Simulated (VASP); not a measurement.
# Cr (Im-3m) in VASP: notebook

Runs on Cr. Level: r2SCAN. Tasks: single point.

Program: VASP 6.6.1. These are calculated values, not measurements. Logs are shortened: lines on timing, memory, paths and dates and some standing lists are left out, and cuts for length are marked.

## (1) The cell of the first run

The structure is cubic, space group Im-3m (No. 229). The conventional cell has a = 2.884 Å, b = 2.884 Å, c = 2.884 Å, α = 90.00°, β = 90.00°, γ = 90.00°. Cr (site symmetry m-3m) has 14 Cr at 2.50 to 2.88 Å within 3.3 Å.

## (2) Single point, r2SCAN, collinear spin, ferromagnetic start

POSCAR reads:

```
Cr
1.0
    0.0000000000      2.8839000000      2.8839000000
    2.8839000000      0.0000000000      2.8839000000
    2.8839000000      2.8839000000      0.0000000000
Cr
4
Direct
    0.0000000000      0.0000000000      0.0000000000
    0.2500000000      0.2500000000      0.2500000000
    0.5000000000      0.5000000000      0.5000000000
    0.7500000000      0.7500000000      0.7500000000
```

INCAR.step1 reads:

```
SYSTEM = Cr
PREC     = Accurate       ! precision mode
ENCUT    = 520            ! plane-wave cutoff, eV
ISMEAR   = -1             ! smearing method
SIGMA    = 0.08           ! smearing width, eV
LREAL    = .False.        ! projectors in reciprocal space
LASPH    = .True.         ! aspherical terms in the spheres
NELM     = 150            ! most SCF steps
ISPIN    = 2              ! spin polarisation
MAGMOM   = 3 3 3 3        ! initial moments
LMAXMIX  = 4              ! l up to which the mixer works
NBANDS   = 36             ! bands
GGA      = PE             ! functional
ALGO     = Normal         ! electronic algorithm
EDIFF    = 1E-4           ! SCF threshold, eV
LWAVE    = .True.         ! write WAVECAR
LCHARG   = .False.        ! write CHGCAR
```

INCAR.step2 reads:

```
SYSTEM = Cr
PREC     = Accurate       ! precision mode
ENCUT    = 520            ! plane-wave cutoff, eV
EDIFF    = 1E-7           ! SCF threshold, eV
ISMEAR   = -1             ! smearing method
SIGMA    = 0.08           ! smearing width, eV
LREAL    = .False.        ! projectors in reciprocal space
LASPH    = .True.         ! aspherical terms in the spheres
NELM     = 150            ! most SCF steps
ALGO     = Normal         ! electronic algorithm
ISIF     = 2              ! what is computed and relaxed
LWAVE    = .False.        ! write WAVECAR
LCHARG   = .True.         ! write CHGCAR
ISPIN    = 2              ! spin polarisation
MAGMOM   = 3 3 3 3        ! initial moments
LORBIT   = 11             ! projections on sites
LMAXMIX  = 4              ! l up to which the mixer works
METAGGA  = R2SCAN         ! meta-GGA
LMIXTAU  = .True.       
LELF     = .True.         ! ELF
LVHAR    = .True.       
NBANDS   = 36             ! bands
ISTART   = 1
```

KPOINTS reads:

```
regular mesh
0
Gamma
  9 9 9
  0 0 0
```

Potentials or basis: VASP PAW PBE potentials, release 64 (Cr_pv).

Run with:

```console
$ cat potpaw_PBE.64/Cr_pv/POTCAR > POTCAR
$ cp INCAR.step1 INCAR
$ mpirun -np 1 vasp_std > vasp.out
$ cp INCAR.step2 INCAR
$ mpirun -np 1 vasp_std > vasp.out
```

OUTCAR:

```text
SYSTEM = Cr
   PREC = Accurate
   ENCUT = 520
   EDIFF = 1E-7
   ISMEAR = -1
   LREAL = .False.
   LASPH = .True.
   NELM = 150
   ISIF = 2
   ISPIN = 2
   LORBIT = 11
   METAGGA = R2SCAN
   ISTART = 1

 ion  position               nearest neighbor table
   1  0.000  0.000  0.000-   4 2.50   4 2.50   4 2.50   2 2.50   4 2.50   2 2.50   2 2.50   2 2.50
                             3 2.88   3 2.88   3 2.88   3 2.88   3 2.88   3 2.88
   2  0.250  0.250  0.250-   1 2.50   1 2.50   1 2.50   1 2.50   3 2.50   3 2.50   3 2.50   3 2.50
                             4 2.88   4 2.88   4 2.88   4 2.88   4 2.88   4 2.88
   3  0.500  0.500  0.500-   2 2.50   2 2.50   2 2.50   2 2.50   4 2.50   4 2.50   4 2.50   4 2.50
                             1 2.88   1 2.88   1 2.88   1 2.88   1 2.88   1 2.88
   4  0.750  0.750  0.750-   3 2.50   3 2.50   3 2.50   1 2.50   3 2.50   1 2.50   1 2.50   1 2.50
                             2 2.88   2 2.88   2 2.88   2 2.88   2 2.88   2 2.88

  LATTYP: Found a face centered cubic cell.
 ALAT       =     5.7678000000

  Lattice vectors:

 A1 = (   0.0000000000,   2.8839000000,   2.8839000000)
 A2 = (   2.8839000000,   0.0000000000,   2.8839000000)
 A3 = (   2.8839000000,   2.8839000000,   0.0000000000)

Analysis of symmetry for initial positions (statically):
=====================================================================
 Subroutine PRICEL returns following result:

  LATTYP: Found a body centered cubic cell.
 ALAT       =     2.8839000000
[... 12 lines left out ...]
 Subroutine GETGRP returns: Found 48 space group operations
 (whereof 48 operations were pure point group operations)
 out of a pool of 48 trial point group operations.

The static configuration has the point symmetry O_h .

Analysis of symmetry for dynamics (positions and initial velocities):
=====================================================================
 Subroutine PRICEL returns following result:

  LATTYP: Found a body centered cubic cell.
 ALAT       =     2.8839000000
[... 12 lines left out ...]
 Subroutine GETGRP returns: Found 48 space group operations
 (whereof 48 operations were pure point group operations)
 out of a pool of 48 trial point group operations.

The dynamic configuration has the point symmetry O_h .

Analysis of structural, dynamic, and magnetic symmetry:
=====================================================================
 Subroutine PRICEL returns following result:

  LATTYP: Found a body centered cubic cell.
 ALAT       =     2.8839000000
[... 12 lines left out ...]
 Subroutine GETGRP returns: Found 48 space group operations
 (whereof 48 operations were pure point group operations)
 out of a pool of 48 trial point group operations.

The overall configuration has the point symmetry O_h .

 Subroutine INISYM returns: Found 48 space group operations
 (whereof 48 operations are pure point group operations),
 and found     4 'primitive' translations

----------------------------------------------------------------------------------------

                                     Primitive cell

  volume of cell :      11.9925

  direct lattice vectors                    reciprocal lattice vectors
    -1.441950000 -1.441950000 -1.441950000    -0.346752661 -0.346752661  0.000000000
     1.441950000 -1.441950000  1.441950000     0.000000000 -0.346752661  0.346752661
    -1.441950000  1.441950000  1.441950000    -0.346752661  0.000000000  0.346752661

  length of vectors
     2.497530662  2.497530662  2.497530662     0.490382316  0.490382316  0.490382316

  position of ions in fractional coordinates (direct lattice)
     0.000000000  0.000000000  0.000000000

  ion indices of the primitive-cell ions
   primitive index   ion index
                 1           1

----------------------------------------------------------------------------------------

 KPOINTS: regular mesh

Automatic generation of k-mesh.
 Grid dimensions read from file:
 generate k-points for:    9    9    9

 Generating k-lattice:

  Cartesian coordinates                     Fractional coordinates (reciprocal lattice)
    -0.019264037  0.019264037  0.019264037     0.111111111  0.000000000  0.000000000
     0.019264037 -0.019264037  0.019264037     0.000000000  0.111111111  0.000000000
     0.019264037  0.019264037 -0.019264037     0.000000000  0.000000000  0.111111111

  Length of vectors
     0.033366290  0.033366290  0.033366290

  Shift w.r.t. Gamma in fractional coordinates (k-lattice)
     0.000000000  0.000000000  0.000000000

 Subroutine IBZKPT returns following result:
 ===========================================

 Found     35 irreducible k-points:

 Following reciprocal coordinates:
            Coordinates               Weight
  0.000000  0.000000  0.000000      1.000000
  0.111111  0.000000  0.000000      8.000000
  0.222222  0.000000  0.000000      8.000000
  0.333333  0.000000  0.000000      8.000000
  0.444444  0.000000  0.000000      8.000000
  0.111111  0.111111  0.000000      6.000000
[... 16 lines left out ...]
 -0.333333  0.333333  0.000000     12.000000
  0.444444  0.444444  0.000000      6.000000
 [... further k-points ...]
   k-points           NKPTS =     35   k-points in BZ     NKDIM =     35   number of bands    NBANDS=     36
   number of dos      NEDOS =    301   number of ions     NIONS =      4
   total plane-waves  NPLWV =  27000
   dimension x,y,z NGX =    30 NGY =   30 NGZ =   30
   dimension x,y,z NGXF=    60 NGYF=   60 NGZF=   60
   ions per type =               4
   NGX,Y,Z   is equivalent  to a cutoff of  12.23, 12.23, 12.23 a.u.
   NGXF,Y,Z  is equivalent  to a cutoff of  24.46, 24.46, 24.46 a.u.
 SYSTEM =  Cr
   PREC   = accura    normal or accurate (medium, high low for compatibility)
   ISTART =      1    job   : 0-new  1-cont  2-samecut
   ICHARG =      0    charge: 1-file 2-atom 10-const
   ISPIN  =      2    spin polarized calculation?
   LNONCOLLINEAR =      F non collinear calculations
   LSORBIT =      F    spin-orbit coupling
   LASPH  =      T    aspherical Exc in radial PAW
   ENCUT  =  520.0 eV  38.22 Ry    6.18 a.u.   7.58  7.58  7.58*2*pi/ulx,y,z
   NELM   =    150;   NELMIN=  2; NELMDL=  0     # of ELM steps
   EDIFF  = 0.1E-06   stopping-criterion for ELM
   LREAL  =      F    real-space projection
   EDIFFG = 0.1E-05   stopping-criterion for IOM
   NSW    =      0    number of steps for IOM
   IBRION =     -1    ionic relax: 0-MD 1-quasi-New 2-CG
   NFREE  =      0    steps in history (QN), initial steepest desc. (CG)
   ISIF   =      2    stress and relaxation
   ISYM   =      2    0-nonsym 1-usesym 2-fastsym
   POTIM  = 0.5000    time-step for ionic-motion
   TEBEG  =    0.0;   TEEND  =   0.0 temperature during run
   PSTRESS=    0.0 pullay stress
   NELECT =      48.0000    total number of electrons
   NUPDOWN=      -1.0000    fix difference up-down
   EMIN   =  10.00;   EMAX   =-10.00  energy-range for DOS
   EFERMI =   0.00;   METHOD = LEGACY
   ISMEAR =    -1;   SIGMA  =   0.08  broadening in eV -4-tet -1-fermi 0-gaus
   EFERMI_NEDOS =   21; number of points for ismear=-14 and -15
   IALGO  =     38    algorithm
   IMIX   =      4    mixing-type and parameters
     AMIX     =   0.40;   BMIX     =  1.00
     AMIX_MAG =   1.60;   BMIX_MAG =  1.00
  volume/ion in A,a.u.               =      11.99        80.93
  Fermi-wavevector in a.u.,A,eV,Ry     =   1.637439  3.094310 36.480015  2.681205
  Thomas-Fermi vector in A             =   2.728578
   LORBIT       =     11    0 simple, 1 ext, 2 COOP (PROOUT), +10 PAW based schemes
   METAGGA = R2SCAN    functional components
   LHFCALC =     F    Hartree Fock is set to
   AEXX    =    0.0000 exact exchange contribution
   IVDW    =     0    specifies the selected vdW correction
   LEPSILON=     F    determine dielectric tensor
   LRPA    =     F    only Hartree local field effects (RPA)
 spin polarized calculation
  energy-cutoff  :      520.00
  volume of cell :       47.97
 maximum number of plane-waves:      1311
   NGX = 15   NGY = 15   NGZ = 15

 number of electron      48.0000010 magnetization       0.0000374

 number of electron      48.0000010 magnetization      -0.0000041

 Free energy of the ion-electron system (eV)
  ---------------------------------------------------
  ext. energy  EPLUGINS =         0.00000000
  ---------------------------------------------------
  free energy    TOTEN  =       -59.13637478 eV

  energy without entropy =      -59.08251101  energy(sigma->0) =      -59.10944289

 E-fermi :  10.3480     XC(G=0): -14.7420

 val. band max:       10.3332068259   @ k =  -0.2222   0.1111   0.0000
 cond. band min:      10.3875088262   @ k =   0.3333   0.1111   0.0000
 fundamental gap:      0.0543020003
 Fermi energy:        10.3480375014

 spin component 1

 k-point     1 :       0.0000    0.0000    0.0000
  band No.  band energies     occupation
      1     -34.5982      1.00000
      2     -34.5982      1.00000
      3     -34.5982      1.00000
      4     -34.4328      1.00000
      5     -34.4328      1.00000
      6     -34.4328      1.00000
[... 925 lines left out ...]
     35      13.3998      0.00000
     36      13.3998      0.00000

 [... further k-points ...]

 spin component 2

 k-point     1 :       0.0000    0.0000    0.0000
  band No.  band energies     occupation
      1     -34.5982      1.00000
      2     -34.5982      1.00000
      3     -34.5982      1.00000
      4     -34.4328      1.00000
      5     -34.4328      1.00000
      6     -34.4328      1.00000
[... 925 lines left out ...]
     35      13.3998      0.00000
     36      13.3998      0.00000

 [... further k-points ...]

------------------------ aborting loop because EDIFF is reached ----------------------------------------

  FORCE on cell =-STRESS in cart. coord.  units (eV):
  Direction    XX          YY          ZZ          XY          YZ          ZX
  --------------------------------------------------------------------------------------
  -------------------------------------------------------------------------------------
  Total       -4.0451332     -4.0451332     -4.0451332     -0.0000000     -0.0000000     -0.0000000
  in kB     -135.1054359   -135.1054359   -135.1054359     -0.0000000     -0.0000000     -0.0000000
  external PRESSURE =    -135.1054359 kB  Pullay stress =       0.0000000 kB

 VOLUME and BASIS-vectors are now :
 -----------------------------------------------------------------------------
  energy-cutoff  :      520.00
  volume of cell :       47.97
      direct lattice vectors                 reciprocal lattice vectors
     0.000000000  2.883900000  2.883900000    -0.173376331  0.173376331  0.173376331
     2.883900000  0.000000000  2.883900000     0.173376331 -0.173376331  0.173376331
     2.883900000  2.883900000  0.000000000     0.173376331  0.173376331 -0.173376331

 POSITION                                       TOTAL-FORCE (eV/Angst)
 -----------------------------------------------------------------------------------
      0.00000      0.00000      0.00000         0.000000      0.000000      0.000000
      1.44195      1.44195      1.44195        -0.000000     -0.000000     -0.000000
      2.88390      2.88390      2.88390        -0.000000     -0.000000      0.000000
      4.32585      4.32585      4.32585        -0.000000     -0.000000     -0.000000
 -----------------------------------------------------------------------------------
    total drift:                                0.000000     -0.000000     -0.000000

  FREE ENERGIE OF THE ION-ELECTRON SYSTEM (eV)
  ---------------------------------------------------
  free  energy   TOTEN  =       -59.1363747767 eV

  energy  without entropy=      -59.0825110081  energy(sigma->0) =      -59.10944289

 total charge

# of ion       s       p       d       tot
------------------------------------------
    1        0.687   6.402   4.120  11.209
    2        0.687   6.402   4.120  11.209
    3        0.687   6.402   4.120  11.209
    4        0.687   6.402   4.120  11.209
--------------------------------------------------
tot          2.748  25.610  16.480  44.837

 magnetization (x)

# of ion       s       p       d       tot
------------------------------------------
    1       -0.000   0.000  -0.000  -0.000
    2       -0.000   0.000  -0.000  -0.000
    3       -0.000   0.000  -0.000  -0.000
    4       -0.000   0.000  -0.000  -0.000
--------------------------------------------------
tot         -0.000   0.000  -0.000  -0.000
```

Run time: 8.5 min. Hardware: 1 thread of Intel Xeon 8481C, shared host; peak memory 0.24 GiB.

What came out:

```yaml
Free_energy: -59.1364 eV
Pressure: -13.5 GPa
Band_gap_on_the_k_mesh: zero (filled and empty bands overlap)
Net_moment: 0.00 μB per cell
Valence_electrons_inside_the_program's_atomic_spheres: Cr 11.21
```

Levels at points of the mesh, in eV from the Fermi level:
Spin up:
| k point | band 20 | band 21 | band 22 | band 23 | band 24 | band 25 | band 26 | band 27 | band 28 | band 29 |
| --- | --- | --- | --- | --- | --- | --- | --- | --- | --- | --- |
| (0.00, 0.00, 0.00) | -2.38 | -2.38 | -0.89 | -0.89 | -0.89 | 1.39 | 1.39 | 1.78 | 1.78 | 1.78 |
Spin down:
| k point | band 21 | band 22 | band 23 | band 24 | band 25 | band 26 | band 27 | band 28 |
| --- | --- | --- | --- | --- | --- | --- | --- | --- |
| (0.00, 0.00, 0.00) | -2.38 | -0.89 | -0.89 | -0.89 | 1.39 | 1.39 | 1.78 | 1.78 |

Caveat: the cell stands under tension; the moments typed at the start vanished in this run; the PAW data sets were made with another functional, which shifts forces and pressure a little.

[end of part 1 of 2]

The gap in the log of VASP goes by the Fermi energy; the results here count the filled bands.